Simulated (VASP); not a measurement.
# Ga2AsP (P-4m2) in VASP: further runs

The runs below take Ga2AsP through single point, with r2SCAN.

Program: VASP 6.6.1. These are calculated values, not measurements. Logs are shortened: lines on timing, memory, paths and dates and some standing lists are left out, and cuts for length are marked.

## Step 1: The cell of the first run

Symmetry: P-4m2, No. 115, tetragonal system. Conventional cell: a = 3.892 Å, b = 3.892 Å, c = 5.497 Å, α = 90.00°, β = 90.00°, γ = 90.00°. P (site symmetry -4m2) has 4 Ga at 2.36 Å within 3.1 Å. Ga (site symmetry 2mm) has 2 P at 2.36 Å and 2 As at 2.41 Å within 3.1 Å. As (site symmetry -4m2) has 4 Ga at 2.41 Å within 3.2 Å.

## Step 2: Single point, r2SCAN (20.81 Å³/atom)

POSCAR reads:

```
Ga2AsP
1.0
    3.8916149012      0.0000000000      0.0000000000
    0.0000000000      3.8916149012      0.0000000000
    0.0000000000      0.0000000000      5.4970848711
P Ga As
1 2 1
Direct
    0.0000000000      0.0000000000      0.0000000000
    0.0000000000      0.5000000000      0.7585251818
    0.5000000000      0.0000000000      0.2414748182
    0.5000000000      0.5000000000      0.5000000000
```

INCAR.step1 reads:

```
PREC = Accurate
ENCUT = 520
ISMEAR = 0
SIGMA = 0.01
LREAL = False
LASPH = True
NELM = 100
NBANDS = 26
GGA = PE
ALGO = Normal
EDIFF = 1E-4
LWAVE = True
LCHARG = False
```

INCAR.step2 reads:

```
PREC = Accurate
ENCUT = 520
EDIFF = 1E-7
ISMEAR = 0
SIGMA = 0.01
LREAL = False
LASPH = True
NELM = 100
ALGO = Normal
ISIF = 2
LWAVE = False
LCHARG = True
METAGGA = R2SCAN
LMIXTAU = True
LELF = True
LVHAR = True
NBANDS = 26
ISTART = 1
```

KPOINTS reads:

```
Automatic mesh
0
Gamma
  6 6 4
```

Potentials or basis: VASP PAW PBE potentials, release 64 (P, Ga_d, As).

Launch:

```
cat potpaw_PBE.64/P/POTCAR potpaw_PBE.64/Ga_d/POTCAR potpaw_PBE.64/As/POTCAR > POTCAR
cp INCAR.step1 INCAR
mpirun -np 1 vasp_std > vasp.out
cp INCAR.step2 INCAR
mpirun -np 1 vasp_std > vasp.out
```

OUTCAR:

```text
PREC = Accurate
   ENCUT = 520
   EDIFF = 1E-7
   ISMEAR = 0
   LREAL = False
   LASPH = True
   NELM = 100
   ISIF = 2
   METAGGA = R2SCAN
   ISTART = 1

 ion  position               nearest neighbor table
   1  0.000  0.000  0.000-   2 2.36   3 2.36   2 2.36   3 2.36
   2  0.000  0.500  0.759-   1 2.36   1 2.36   4 2.41   4 2.41
   3  0.500  0.000  0.241-   1 2.36   1 2.36   4 2.41   4 2.41
   4  0.500  0.500  0.500-   2 2.41   3 2.41   3 2.41   2 2.41

  LATTYP: Found a simple tetragonal cell.
 ALAT       =     3.8916149012
 C/A-ratio  =     1.4125459509

  Lattice vectors:

 A1 = (   3.8916149012,   0.0000000000,   0.0000000000)
 A2 = (   0.0000000000,   3.8916149012,   0.0000000000)
 A3 = (   0.0000000000,   0.0000000000,   5.4970848711)

Analysis of symmetry for initial positions (statically):
=====================================================================
 Subroutine PRICEL returns:
 Original cell was already a primitive cell.

 Routine SETGRP: Setting up the symmetry group for a
 simple tetragonal supercell.

 Subroutine GETGRP returns: Found  8 space group operations
 (whereof  8 operations were pure point group operations)
 out of a pool of 16 trial point group operations.

The static configuration has the point symmetry D_2d.

Analysis of symmetry for dynamics (positions and initial velocities):
=====================================================================
 Subroutine PRICEL returns:
 Original cell was already a primitive cell.

 Routine SETGRP: Setting up the symmetry group for a
 simple tetragonal supercell.

 Subroutine GETGRP returns: Found  8 space group operations
 (whereof  8 operations were pure point group operations)
 out of a pool of 16 trial point group operations.

The dynamic configuration has the point symmetry D_2d.

 Subroutine INISYM returns: Found  8 space group operations
 (whereof  8 operations are pure point group operations),
 and found     1 'primitive' translations

----------------------------------------------------------------------------------------

                                     Primitive cell

  volume of cell :      83.2515

  direct lattice vectors                    reciprocal lattice vectors
     3.891614901  0.000000000  0.000000000     0.256962733  0.000000000  0.000000000
     0.000000000  3.891614901  0.000000000     0.000000000  0.256962733  0.000000000
     0.000000000  0.000000000  5.497084871     0.000000000  0.000000000  0.181914601
[... 88 lines left out ...]
   EDIFF  = 0.1E-06   stopping-criterion for ELM
   LREAL  =      F    real-space projection
   EDIFFG = 0.1E-05   stopping-criterion for IOM
   NSW    =      0    number of steps for IOM
   IBRION =     -1    ionic relax: 0-MD 1-quasi-New 2-CG
   NFREE  =      0    steps in history (QN), initial steepest desc. (CG)
   ISIF   =      2    stress and relaxation
   ISYM   =      2    0-nonsym 1-usesym 2-fastsym
   POTIM  = 0.5000    time-step for ionic-motion
   TEBEG  =    0.0;   TEEND  =   0.0 temperature during run
   PSTRESS=    0.0 pullay stress
   NELECT =      36.0000    total number of electrons
   NUPDOWN=      -1.0000    fix difference up-down
   EMIN   =  10.00;   EMAX   =-10.00  energy-range for DOS
   EFERMI =   0.00;   METHOD = LEGACY
   ISMEAR =     0;   SIGMA  =   0.01  broadening in eV -4-tet -1-fermi 0-gaus
   EFERMI_NEDOS =   21; number of points for ismear=-14 and -15
   IALGO  =     38    algorithm
   IMIX   =      4    mixing-type and parameters
     AMIX     =   0.40;   BMIX     =  1.00
     AMIX_MAG =   1.60;   BMIX_MAG =  1.00
  volume/ion in A,a.u.               =      20.81       140.45
  Fermi-wavevector in a.u.,A,eV,Ry     =   1.237974  2.339432 20.852020  1.532580
  Thomas-Fermi vector in A             =   2.372519
   LORBIT       =      0    0 simple, 1 ext, 2 COOP (PROOUT), +10 PAW based schemes
   METAGGA = R2SCAN    functional components
   LHFCALC =     F    Hartree Fock is set to
   AEXX    =    0.0000 exact exchange contribution
   IVDW    =     0    specifies the selected vdW correction
   LEPSILON=     F    determine dielectric tensor
   LRPA    =     F    only Hartree local field effects (RPA)
 non-spin polarized calculation
 Gauss-broadening in eV      SIGMA  =   0.01
  energy-cutoff  :      520.00
  volume of cell :       83.25
 maximum number of plane-waves:      2258
 NGX is ok and might be reduce to    30
   NGX = 15   NGY = 15   NGZ = 21

 number of electron      35.9999987 magnetization

 Free energy of the ion-electron system (eV)
  ---------------------------------------------------
  ext. energy  EPLUGINS =         0.00000000
  ---------------------------------------------------
  free energy    TOTEN  =       -48.45545504 eV

  energy without entropy =      -48.45545504  energy(sigma->0) =      -48.45545504

 E-fermi :   4.4096     XC(G=0): -10.5350

 val. band max:        4.3583417190   @ k =   0.0000   0.0000   0.0000
 cond. band min:       5.8509855787   @ k =   0.5000   0.5000   0.0000
 fundamental gap:      1.4926438597
 Fermi energy:         4.4096431472

 k-point     1 :       0.0000    0.0000    0.0000
  band No.  band energies     occupation
      1     -10.9760      2.00000
      2     -10.8391      2.00000
      3     -10.8391      2.00000
      4     -10.8376      2.00000
      5     -10.7717      2.00000
      6     -10.7717      2.00000
[... 685 lines left out ...]
     25      12.7331      0.00000
     26      13.1292      0.00000

 [... further k-points ...]

------------------------ aborting loop because EDIFF is reached ----------------------------------------

  FORCE on cell =-STRESS in cart. coord.  units (eV):
  Direction    XX          YY          ZZ          XY          YZ          ZX
  --------------------------------------------------------------------------------------
  -------------------------------------------------------------------------------------
  Total        1.4002527      1.4002527      1.3823856      0.0000000      0.0000000      0.0000000
  in kB       26.9478940     26.9478940     26.6040415      0.0000000      0.0000000      0.0000000
  external PRESSURE =      26.8332765 kB  Pullay stress =       0.0000000 kB

 VOLUME and BASIS-vectors are now :
 -----------------------------------------------------------------------------
  energy-cutoff  :      520.00
  volume of cell :       83.25
      direct lattice vectors                 reciprocal lattice vectors
     3.891614901  0.000000000  0.000000000     0.256962733  0.000000000  0.000000000
     0.000000000  3.891614901  0.000000000     0.000000000  0.256962733  0.000000000
     0.000000000  0.000000000  5.497084871     0.000000000  0.000000000  0.181914601

 POSITION                                       TOTAL-FORCE (eV/Angst)
 -----------------------------------------------------------------------------------
      0.00000      0.00000      0.00000         0.000000     -0.000000      0.000000
      0.00000      1.94581      4.16968        -0.000000      0.000000      0.029029
      1.94581      0.00000      1.32741         0.000000     -0.000000     -0.029029
      1.94581      1.94581      2.74854         0.000000      0.000000      0.000000
 -----------------------------------------------------------------------------------
    total drift:                                0.000000      0.000000      0.000000

  FREE ENERGIE OF THE ION-ELECTRON SYSTEM (eV)
  ---------------------------------------------------
  free  energy   TOTEN  =       -48.4554550447 eV

  energy  without entropy=      -48.4554550447  energy(sigma->0) =      -48.45545504
```

OUTCAR.step1:

```text
PREC = Accurate
   ENCUT = 520
   ISMEAR = 0
   LREAL = False
   LASPH = True
[... 925 lines left out ...]
      0.00000      0.00000      0.00000        -0.000000      0.000000      0.000000
      0.00000      1.94581      4.16968         0.000000      0.000000      0.090611
      1.94581      0.00000      1.32741        -0.000000      0.000000     -0.090611
      1.94581      1.94581      2.74854        -0.000000     -0.000000      0.000000
 -----------------------------------------------------------------------------------
    total drift:                                0.000000     -0.000000      0.000000

  FREE ENERGIE OF THE ION-ELECTRON SYSTEM (eV)
  ---------------------------------------------------
  free  energy   TOTEN  =       -17.2600755958 eV

  energy  without entropy=      -17.2600755958  energy(sigma->0) =      -17.26007560
```

OSZICAR.step1:

```text
N       E                     dE             d eps       ncg     rms          rms(c)
DAV:   1     0.238518564435E+03    0.23852E+03   -0.17100E+04  1582   0.202E+03
DAV:   2     0.108914099088E+02   -0.22763E+03   -0.21915E+03  1712   0.440E+02
DAV:   3    -0.167744849455E+02   -0.27666E+02   -0.27204E+02  1928   0.122E+02
DAV:   4    -0.176813487314E+02   -0.90686E+00   -0.90347E+00  1780   0.223E+01
DAV:   5    -0.177037761561E+02   -0.22427E-01   -0.22405E-01  2006   0.338E+00    0.528E+00
DAV:   6    -0.173039231194E+02    0.39985E+00   -0.65272E-01  2244   0.117E+01    0.314E+00
DAV:   7    -0.172583058243E+02    0.45617E-01   -0.32499E-01  1818   0.303E+00    0.130E+00
DAV:   8    -0.172601194521E+02   -0.18136E-02   -0.55704E-02  1944   0.297E+00    0.187E-01
DAV:   9    -0.172597583172E+02    0.36113E-03   -0.82529E-03  1976   0.155E+00    0.647E-02
DAV:  10    -0.172599462170E+02   -0.18790E-03   -0.11253E-03  1818   0.295E-01    0.349E-02
DAV:  11    -0.172600719919E+02   -0.12577E-03   -0.17722E-04  1446   0.770E-02    0.193E-02
DAV:  12    -0.172600755958E+02   -0.36040E-05   -0.15763E-05   900   0.330E-02
   1 F= -.17260076E+02 E0= -.17260076E+02  d E =-.197633E-58
```

Run time: 3.7 min. Hardware: 1 thread of Intel Xeon 6975P-C (Granite Rapids), shared host; peak memory 0.23 GiB.

What came out:

```
Free energy            : -48.4555 eV
Pressure               : 2.7 GPa
Largest force          : 0.029 eV/Å
Band gap on the k mesh : 1.49 eV (least direct gap 1.67 eV)
```

Forces on the atoms (eV/Å):
```
P    0.000  0.000  0.000
Ga   0.000  0.000  0.029
Ga   0.000  0.000 -0.029
As   0.000  0.000  0.000
```

Caveat: the PAW data sets were made with another functional, which shifts forces and pressure a little. A k mesh can miss the band edges.

## Step 3: Single point, r2SCAN

This run uses another cell than the first one, of 21.46 Å³/atom.

POSCAR reads:

```
Ga2AsP
1.0
    3.9313280002      0.0000000000      0.0000000000
    0.0000000000      3.9313280002      0.0000000000
    0.0000000000      0.0000000000      5.5531814483
P Ga As
1 2 1
Direct
    0.0000000000      0.0000000000      0.0000000000
    0.0000000000      0.5000000000      0.7585251818
    0.5000000000      0.0000000000      0.2414748182
    0.5000000000      0.5000000000      0.5000000000
```

INCAR.step1 reads:

```
ALGO = Normal
EDIFF = 1E-4
ENCUT = 520
GGA = PE
ISMEAR = 0
LASPH = True
LCHARG = False
LREAL = False
LWAVE = True
NBANDS = 26
NELM = 100
PREC = Accurate
SIGMA = 0.01
```

INCAR.step2 reads:

```
ALGO = Normal
EDIFF = 1E-6
ENCUT = 520
ISIF = 2
ISMEAR = 0
ISTART = 1
LASPH = True
LCHARG = False
LMIXTAU = True
LREAL = False
LWAVE = False
METAGGA = R2SCAN
NBANDS = 26
NELM = 100
PREC = Accurate
SIGMA = 0.01
```

KPOINTS reads:

```
k-points
0
Gamma
  6 6 4
```

Potentials or basis: VASP PAW PBE potentials, release 64 (P, Ga_d, As).

Launch:

```
cat potpaw_PBE.64/P/POTCAR potpaw_PBE.64/Ga_d/POTCAR potpaw_PBE.64/As/POTCAR > POTCAR
cp INCAR.step1 INCAR
mpirun -np 1 vasp_std > vasp.out
cp INCAR.step2 INCAR
mpirun -np 1 vasp_std > vasp.out
```

OUTCAR:

```text
EDIFF = 1E-6
   ENCUT = 520
   ISIF = 2
   ISMEAR = 0
   ISTART = 1
   LASPH = True
   LREAL = False
   METAGGA = R2SCAN
   NELM = 100
   PREC = Accurate

 ion  position               nearest neighbor table
   1  0.000  0.000  0.000-   2 2.38   3 2.38   2 2.38   3 2.38
   2  0.000  0.500  0.759-   1 2.38   1 2.38   4 2.43   4 2.43
   3  0.500  0.000  0.241-   1 2.38   1 2.38   4 2.43   4 2.43
   4  0.500  0.500  0.500-   2 2.43   3 2.43   3 2.43   2 2.43

[... 897 lines left out ...]
  Direction    XX          YY          ZZ          XY          YZ          ZX
  --------------------------------------------------------------------------------------
  -------------------------------------------------------------------------------------
  Total        0.0117359      0.0117359      0.0232672      0.0000000      0.0000000      0.0000000
  in kB        0.2190812      0.2190812      0.4343443      0.0000000      0.0000000      0.0000000
  external PRESSURE =       0.2908355 kB  Pullay stress =       0.0000000 kB

 VOLUME and BASIS-vectors are now :
 -----------------------------------------------------------------------------
  energy-cutoff  :      520.00
  volume of cell :       85.83
      direct lattice vectors                 reciprocal lattice vectors
     3.931328000  0.000000000  0.000000000     0.254366972  0.000000000  0.000000000
     0.000000000  3.931328000  0.000000000     0.000000000  0.254366972  0.000000000
     0.000000000  0.000000000  5.553181448     0.000000000  0.000000000  0.180076954

 POSITION                                       TOTAL-FORCE (eV/Angst)
 -----------------------------------------------------------------------------------
      0.00000      0.00000      0.00000         0.000000     -0.000000      0.000000
      0.00000      1.96566      4.21223         0.000000     -0.000000      0.024326
      1.96566      0.00000      1.34095        -0.000000     -0.000000     -0.024326
      1.96566      1.96566      2.77659         0.000000      0.000000      0.000000
 -----------------------------------------------------------------------------------
    total drift:                                0.000000      0.000000      0.000000

  FREE ENERGIE OF THE ION-ELECTRON SYSTEM (eV)
  ---------------------------------------------------
  free  energy   TOTEN  =       -48.4763653618 eV

  energy  without entropy=      -48.4763653618  energy(sigma->0) =      -48.47636536
```

Run time: 3.6 min. Hardware: 1 thread of Intel Xeon 6975P-C (Granite Rapids), shared host; peak memory 0.23 GiB.

What came out:

- Free energy: -48.4764 eV
- Pressure: 0.0 GPa
- Largest force: 0.024 eV/Å
- Band gap on the k mesh: 1.55 eV

Forces in eV/Å, atoms in the order of the input:
```
P    0.000  0.000  0.000
Ga   0.000  0.000  0.024
Ga   0.000  0.000 -0.024
As   0.000  0.000  0.000
```

Caveat: the PAW data sets were made with another functional, which shifts forces and pressure a little. A k mesh can miss the band edges.

(Continued in part 2 of 3.)
